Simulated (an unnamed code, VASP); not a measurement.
## One calculation of Li2O, two programs

```xyz
3
Lattice="0.0000 2.6661 1.7330 2.6661 0.0000 1.7330 2.6661 2.6661 0.0000" Properties=species:S:1:pos:R:3 pbc="T T T"
Li    1.3331    1.3331    0.8665
Li    3.9992    3.9992    2.5995
O     0.0000    0.0000    0.0000
```

Alike in both runs: task single point; functional PBE; k mesh 10 × 10 × 10; occupations gaussian, width 0.05 eV; no spin polarisation.

|  | VASP | unnamed code |
| --- | --- | --- |
| version | VASP 6.6.1 | unnamed code |
| potentials or method | VASP PAW PBE potentials, release 64 (Li_sv, O) | scalar-relativistic, plane waves, PAW |
| plane-wave cutoff (eV) | 750 | 420 |
| valence electrons in the cell | 12 | 12 |

The unnamed code gave:

```
gap on the k mesh at the Fermi level (eV)                     : 4.71
least direct gap on the mesh (eV)                             : 4.77
pressure (GPa)                                                : -0.9
traceless stress, the component that is largest in VASP (GPa) : 49.13
```

**Question.** What did VASP give for the same quantities?

**Answer.** gap on the k mesh at the Fermi level (eV): 4.70; least direct gap on the mesh (eV): 4.77; pressure (GPa): -1.4; traceless stress, the component that is largest in VASP (GPa): 49.03.

Cost of the runs:

- unnamed code: 3.3 s of wall time on 1 thread of an Arm Neoverse N1, started by `dft run input.yaml --threads 1 --pin off --max-ram 2560MiB --backend cpu --events-out ev --progress --plain --runs-dir out`.

Each time is that of a single run on a shared host, so it is rough. A run may also have computed things that aren't shown. The unnamed code was a development build.
